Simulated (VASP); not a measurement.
A run of VASP 6.6.1:

The input INCAR:

```
PREC = Accurate ; ENCUT = 500
EDIFF = 1E-6 ; ISMEAR = -1
SIGMA = 0.08 ; LREAL = False
LASPH = True ; NELM = 120
ALGO = Normal ; ISIF = 2
LWAVE = False ; LCHARG = False
GGA = PS ; NBANDS = 12
GGA_COMPAT = False
```

Contents of KPOINTS:

```
Automatic mesh
0
Gamma
  18 18 18
```

POSCAR

```
Ta
1.0
   -1.6406492538      1.6406492538      1.6406492538
    1.6406492538     -1.6406492538      1.6406492538
    1.6406492538      1.6406492538     -1.6406492538
Ta
1
Direct
    0.0000000000      0.0000000000      0.0000000000
```

Potentials or basis: VASP PAW PBE potentials, release 64 (Ta_pv).

The run is started by

```bash
$ cat potpaw_PBE.64/Ta_pv/POTCAR > POTCAR
$ mpirun -np 1 vasp_std > vasp.out
```

Hardware: 1 thread of Intel Xeon 8481C (shared host).

Question: How long does it take, and how much memory?

Answer: Wall time 20 s on 1 thread of Intel Xeon 8481C, with other jobs on the host, peak memory 0.17 GiB. Counts: scf iterations 11, k points 195.
